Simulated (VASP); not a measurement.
# Al4Ga5N9 (an interface model) in VASP: further runs

Al4Ga5N9 (an interface model) is run at these levels: PBEsol; tasks: single point.

Program: VASP 6.6.1. These are calculated values, not measurements. Logs are shortened: lines on timing, memory, paths and dates and some standing lists are left out, and cuts for length are marked.

**1. The cell of the first run**

The cell holds layers of an interface, 18 atoms: a = 3.181 Å, b = 3.181 Å, c = 22.886 Å, α = 90.00°, β = 90.00°, γ = 120.00°.

**2. Single point, PBEsol**

The input, INCAR:

```
SYSTEM = Al4Ga5N9
PREC = Accurate
ENCUT = 520
EDIFF = 1E-6
ISMEAR = -1
SIGMA = 0.05
LREAL = .FALSE.
LASPH = .TRUE.
NELM = 120
ALGO = Normal
ISIF = 2
LWAVE = .FALSE.
LCHARG = .TRUE.
GGA = PS
LELF = .TRUE.
LVHAR = .TRUE.
NBANDS = 76
GGA_COMPAT = .FALSE.
```

The input, KPOINTS:

```
Automatic mesh
0
G
  6 6 1
  0 0 0
```

The input, POSCAR:

```
Al4Ga5N9
1.0
    2.2490600000     -2.2490600000      0.0000000000
    0.0000000000      2.2490600000     -2.2490600000
   13.2134320000     13.2134320000     13.2134320000
Ga Al N
5 4 9
Direct
    0.0000000000      0.0000000000      0.0000000000
    0.0000000000      0.0000000000      0.3404200000
    0.3333330000      0.6666670000      0.1134730000
    0.3333330000      0.6666670000      0.4538940000
    0.6666670000      0.3333330000      0.2269470000
    0.0000000000      0.0000000000      0.6755250000
    0.3333330000      0.6666670000      0.7836840000
    0.6666670000      0.3333330000      0.5673670000
    0.6666670000      0.3333330000      0.8918420000
    0.0000000000      0.0000000000      0.0851050000
    0.0000000000      0.0000000000      0.4255250000
    0.0000000000      0.0000000000      0.7566440000
    0.3333330000      0.6666670000      0.1985790000
    0.3333330000      0.6666670000      0.5389990000
    0.3333330000      0.6666670000      0.8648020000
    0.6666670000      0.3333330000      0.3120520000
    0.6666670000      0.3333330000      0.6484860000
    0.6666670000      0.3333330000      0.9729600000
```

Potentials or basis: VASP PAW PBE potentials, release 64 (Ga_d, Al, N).

Launch:

```bash
> cat potpaw_PBE.64/Ga_d/POTCAR potpaw_PBE.64/Al/POTCAR potpaw_PBE.64/N/POTCAR > POTCAR
> mpirun -np 1 vasp_std > vasp.out
```

OUTCAR:

```text
SYSTEM = Al4Ga5N9
   PREC = Accurate
   ENCUT = 520
   EDIFF = 1E-6
   ISMEAR = -1
   LREAL = .FALSE.
   LASPH = .TRUE.
   NELM = 120
   ISIF = 2
   GGA = PS

 ion  position               nearest neighbor table
   1  0.000  0.000  0.000-  18 1.94  18 1.94  18 1.94  10 1.95   9 3.08   9 3.08   9 3.08
   2  0.000  0.000  0.340-  16 1.95  16 1.95  16 1.95  11 1.95
   3  0.333  0.667  0.113-  10 1.95  10 1.95  10 1.95  13 1.95
   4  0.333  0.667  0.454-  14 1.95  11 1.95  11 1.95  11 1.95
   5  0.667  0.333  0.227-  13 1.95  13 1.95  16 1.95  13 1.95
   6  0.000  0.000  0.676-  12 1.86  17 1.94  17 1.94  17 1.94   8 3.08   8 3.08   8 3.08   7 3.08
                             7 3.08   7 3.08
   7  0.333  0.667  0.784-  15 1.86  12 1.94  12 1.94  12 1.94   9 3.08   9 3.08   9 3.08   6 3.08
                             6 3.08   6 3.08
   8  0.667  0.333  0.567-  17 1.86  14 1.95  14 1.95  14 1.95   6 3.08   6 3.08   6 3.08
   9  0.667  0.333  0.892-  18 1.86  15 1.94  15 1.94  15 1.94   1 3.08   7 3.08   7 3.08   1 3.08
                             1 3.08   7 3.08
  10  0.000  0.000  0.085-   3 1.95   3 1.95   3 1.95   1 1.95
  11  0.000  0.000  0.426-   2 1.95   4 1.95   4 1.95   4 1.95
  12  0.000  0.000  0.757-   6 1.86   7 1.94   7 1.94   7 1.94
  13  0.333  0.667  0.199-   5 1.95   5 1.95   5 1.95   3 1.95
  14  0.333  0.667  0.539-   8 1.95   8 1.95   4 1.95   8 1.95
  15  0.333  0.667  0.865-   7 1.86   9 1.94   9 1.94   9 1.94
  16  0.667  0.333  0.312-   2 1.95   2 1.95   2 1.95   5 1.95
  17  0.667  0.333  0.648-   8 1.86   6 1.94   6 1.94   6 1.94
  18  0.667  0.333  0.973-   9 1.86   1 1.94   1 1.94   1 1.94

  LATTYP: Found a hexagonal cell.
 ALAT       =     3.1806511546
 C/A-ratio  =     7.1954874817

  Lattice vectors:

 A1 = (   2.2490600000,  -2.2490600000,   0.0000000000)
 A2 = (   0.0000000000,   2.2490600000,  -2.2490600000)
 A3 = (  13.2134320000,  13.2134320000,  13.2134320000)

Analysis of symmetry for initial positions (statically):
=====================================================================
 Subroutine PRICEL returns:
 Original cell was already a primitive cell.

 Routine SETGRP: Setting up the symmetry group for a
 hexagonal supercell.

 Subroutine GETGRP returns: Found  6 space group operations
 (whereof  6 operations were pure point group operations)
 out of a pool of 24 trial point group operations.

The static configuration has the point symmetry C_3v.

Analysis of symmetry for dynamics (positions and initial velocities):
=====================================================================
 Subroutine PRICEL returns:
 Original cell was already a primitive cell.

 Routine SETGRP: Setting up the symmetry group for a
 hexagonal supercell.

 Subroutine GETGRP returns: Found  6 space group operations
 (whereof  6 operations were pure point group operations)
 out of a pool of 24 trial point group operations.

The dynamic configuration has the point symmetry C_3v.

 Subroutine INISYM returns: Found  6 space group operations
 (whereof  6 operations are pure point group operations),
 and found     1 'primitive' translations

----------------------------------------------------------------------------------------

                                     Primitive cell

  volume of cell :     200.5114

  direct lattice vectors                    reciprocal lattice vectors
     2.249060000 -2.249060000  0.000000000     0.296420134 -0.148210067 -0.148210067
     0.000000000  2.249060000 -2.249060000     0.148210067  0.148210067 -0.296420134
    13.213432000 13.213432000 13.213432000     0.025226855  0.025226855  0.025226855

  length of vectors
     3.180651155  3.180651155 22.886335566     0.363039039  0.363039039  0.043694195

  position of ions in fractional coordinates (direct lattice)
     0.000000000  0.000000000  0.000000000
     0.000000000  0.000000000  0.340420000
     0.333333000  0.666667000  0.113473000
     0.333333000  0.666667000  0.453894000
     0.666667000  0.333333000  0.226947000
     0.000000000  0.000000000  0.675525000
[... 10 lines left out ...]
     0.666667000  0.333333000  0.648486000
     0.666667000  0.333333000  0.972960000

  ion indices of the primitive-cell ions
   primitive index   ion index
                 1           1
                 2           2
                 3           3
                 4           4
                 5           5
                 6           6
[... 10 lines left out ...]
                17          17
                18          18

----------------------------------------------------------------------------------------

 KPOINTS: Automatic mesh

Automatic generation of k-mesh.
 Grid dimensions read from file:
 generate k-points for:    6    6    1

 Generating k-lattice:

  Cartesian coordinates                     Fractional coordinates (reciprocal lattice)
     0.049403356 -0.024701678 -0.024701678     0.166666667  0.000000000  0.000000000
     0.024701678  0.024701678 -0.049403356     0.000000000  0.166666667  0.000000000
     0.025226855  0.025226855  0.025226855     0.000000000  0.000000000  1.000000000

  Length of vectors
     0.060506506  0.060506506  0.043694195

  Shift w.r.t. Gamma in fractional coordinates (k-lattice)
     0.000000000  0.000000000  0.000000000

 Subroutine IBZKPT returns following result:
 ===========================================

 Found      7 irreducible k-points:

 Following reciprocal coordinates:
            Coordinates               Weight
  0.000000  0.000000  0.000000      1.000000
  0.166667  0.000000  0.000000      6.000000
  0.333333  0.000000  0.000000      6.000000
  0.500000  0.000000  0.000000      3.000000
  0.166667  0.166667  0.000000      6.000000
  0.333333  0.166667  0.000000     12.000000
  0.333333  0.333333  0.000000      2.000000
   k-points           NKPTS =      7   k-points in BZ     NKDIM =      7   number of bands    NBANDS=     76
   number of dos      NEDOS =    301   number of ions     NIONS =     18
   total plane-waves  NPLWV = 103680
   dimension x,y,z NGX =    24 NGY =   24 NGZ =  180
   dimension x,y,z NGXF=    48 NGYF=   48 NGZF=  360
   ions per type =               5   4   9
   NGX,Y,Z   is equivalent  to a cutoff of  12.54, 12.54, 13.08 a.u.
   NGXF,Y,Z  is equivalent  to a cutoff of  25.09, 25.09, 26.15 a.u.
 SYSTEM =  Al4Ga5N9
   PREC   = accura    normal or accurate (medium, high low for compatibility)
   ISTART =      0    job   : 0-new  1-cont  2-samecut
   ICHARG =      2    charge: 1-file 2-atom 10-const
   ISPIN  =      1    spin polarized calculation?
   LNONCOLLINEAR =      F non collinear calculations
   LSORBIT =      F    spin-orbit coupling
   LASPH  =      T    aspherical Exc in radial PAW
   ENCUT  =  520.0 eV  38.22 Ry    6.18 a.u.   5.91  5.91 42.55*2*pi/ulx,y,z
   NELM   =    120;   NELMIN=  2; NELMDL= -5     # of ELM steps
   EDIFF  = 0.1E-05   stopping-criterion for ELM
   LREAL  =      F    real-space projection
   EDIFFG = 0.1E-04   stopping-criterion for IOM
   NSW    =      0    number of steps for IOM
   IBRION =     -1    ionic relax: 0-MD 1-quasi-New 2-CG
   NFREE  =      0    steps in history (QN), initial steepest desc. (CG)
   ISIF   =      2    stress and relaxation
   ISYM   =      2    0-nonsym 1-usesym 2-fastsym
   POTIM  = 0.5000    time-step for ionic-motion
   TEBEG  =    0.0;   TEEND  =   0.0 temperature during run
   PSTRESS=    0.0 pullay stress
   NELECT =     122.0000    total number of electrons
   NUPDOWN=      -1.0000    fix difference up-down
   EMIN   =  10.00;   EMAX   =-10.00  energy-range for DOS
   EFERMI =   0.00;   METHOD = LEGACY
   ISMEAR =    -1;   SIGMA  =   0.05  broadening in eV -4-tet -1-fermi 0-gaus
   EFERMI_NEDOS =   21; number of points for ismear=-14 and -15
   IALGO  =     38    algorithm
   IMIX   =      4    mixing-type and parameters
     AMIX     =   0.40;   BMIX     =  1.00
     AMIX_MAG =   1.60;   BMIX_MAG =  1.00
  volume/ion in A,a.u.               =      11.14        75.17
  Fermi-wavevector in a.u.,A,eV,Ry     =   1.387230  2.621484 26.183145  1.924407
  Thomas-Fermi vector in A             =   2.511471
   LORBIT       =      0    0 simple, 1 ext, 2 COOP (PROOUT), +10 PAW based schemes
   GGA     = PS    functional components
   LHFCALC =     F    Hartree Fock is set to
   AEXX    =    0.0000 exact exchange contribution
   IVDW    =     0    specifies the selected vdW correction
   LEPSILON=     F    determine dielectric tensor
   LRPA    =     F    only Hartree local field effects (RPA)
 non-spin polarized calculation
  energy-cutoff  :      520.00
  volume of cell :      200.51
 maximum number of plane-waves:      5429
 NGX is ok and might be reduce to    24

 number of electron     122.0000001 magnetization

 Free energy of the ion-electron system (eV)
  ---------------------------------------------------
  ext. energy  EPLUGINS =         0.00000000
  ---------------------------------------------------
  free energy    TOTEN  =      -127.78128049 eV

  energy without entropy =     -127.78128049  energy(sigma->0) =     -127.78128049

 E-fermi :   6.7946     XC(G=0): -11.5096

 val. band max:        5.7525742944   @ k =   0.0000   0.0000   0.0000
 cond. band min:       7.7942301657   @ k =   0.0000   0.0000   0.0000
 fundamental gap:      2.0416558713
 Fermi energy:         6.7945775818

 k-point     1 :       0.0000    0.0000    0.0000
  band No.  band energies     occupation
      1     -10.3312      2.00000
      2     -10.0313      2.00000
      3      -9.8439      2.00000
      4      -9.6491      2.00000
      5      -9.5231      2.00000
      6      -9.2891      2.00000
[... 65 lines left out ...]
     72      14.3971      0.00000
     73      14.5018      0.00000

 k-point     2 :       0.1667    0.0000    0.0000
  band No.  band energies     occupation
      1     -10.0661      2.00000
      2      -9.7901      2.00000
      3      -9.5998      2.00000
      4      -9.4074      2.00000
      5      -9.3704      2.00000
      6      -9.1827      2.00000
[... 372 lines left out ...]
 k-point     7 :       0.3333    0.3333    0.0000
  band No.  band energies     occupation
      1      -9.3495      2.00000
      2      -9.2114      2.00000
      3      -9.1054      2.00000
      4      -9.0240      2.00000
      5      -8.9550      2.00000
      6      -7.9546      2.00000
[... 65 lines left out ...]
     72      13.3685      0.00000
     73      13.4916      0.00000
 [bands above 73 left out]

------------------------ aborting loop because EDIFF is reached ----------------------------------------

  FORCE on cell =-STRESS in cart. coord.  units (eV):
  Direction    XX          YY          ZZ          XY          YZ          ZX
  --------------------------------------------------------------------------------------
  -------------------------------------------------------------------------------------
  Total       -3.2864988     -3.2864988     -3.2864988      3.5003382      3.5003382      3.5003382
  in kB      -26.2606270    -26.2606270    -26.2606270     27.9693013     27.9693013     27.9693013
  external PRESSURE =     -26.2606270 kB  Pullay stress =       0.0000000 kB

 VOLUME and BASIS-vectors are now :
 -----------------------------------------------------------------------------
  energy-cutoff  :      520.00
  volume of cell :      200.51
      direct lattice vectors                 reciprocal lattice vectors
     2.249060000 -2.249060000  0.000000000     0.296420134 -0.148210067 -0.148210067
     0.000000000  2.249060000 -2.249060000     0.148210067  0.148210067 -0.296420134
    13.213432000 13.213432000 13.213432000     0.025226855  0.025226855  0.025226855

 POSITION                                       TOTAL-FORCE (eV/Angst)
 -----------------------------------------------------------------------------------
      0.00000      0.00000      0.00000         0.387792      0.387792      0.387792
      4.49812      4.49812      4.49812         0.047757      0.047757      0.047757
      2.24905      2.24906     -0.00001         0.054539      0.054539      0.054539
      6.74718      6.74719      4.49812         0.057191      0.057191      0.057191
      4.49812      2.24906      2.24906         0.048210      0.048210      0.048210
      8.92600      8.92600      8.92600        -0.369129     -0.369129     -0.369129
[... 10 lines left out ...]
     10.06810      7.81904      7.81904         0.359718      0.359718      0.359718
     14.35551     12.10645     12.10645        -0.047058     -0.047058     -0.047058
 -----------------------------------------------------------------------------------
    total drift:                                0.001386      0.000284      0.001391

  FREE ENERGIE OF THE ION-ELECTRON SYSTEM (eV)
  ---------------------------------------------------
  free  energy   TOTEN  =      -127.7812804865 eV

  energy  without entropy=     -127.7812804863  energy(sigma->0) =     -127.78128049
```

It took 3 min on 1 thread of Intel Xeon 8481C, shared host; peak memory 0.34 GiB.

What came out:

| Quantity | Value |
| --- | --- |
| Free energy | -127.7813 eV |
| Pressure | -2.6 GPa |
| Largest force | 1.296 eV/Å |
| Band gap on the k mesh | 2.04 eV |

Forces on the atoms (eV/Å):
```
Ga   0.388  0.388  0.388
Ga   0.048  0.048  0.048
Ga   0.055  0.055  0.055
Ga   0.057  0.057  0.057
Ga   0.048  0.048  0.048
Al  -0.369 -0.369 -0.369
Al  -0.352 -0.352 -0.352
Al  -0.749 -0.749 -0.749
Al  -0.364 -0.364 -0.364
N   -0.051 -0.051 -0.051
N   -0.073 -0.073 -0.073
N    0.354  0.354  0.354
N   -0.049 -0.049 -0.049
N    0.403  0.403  0.403
N    0.388  0.388  0.388
N   -0.047 -0.047 -0.047
N    0.360  0.360  0.360
N   -0.047 -0.047 -0.047
```

Caveat: the PAW data sets were made with another functional, which shifts forces and pressure a little.

(Continued in part 2 of 2.)
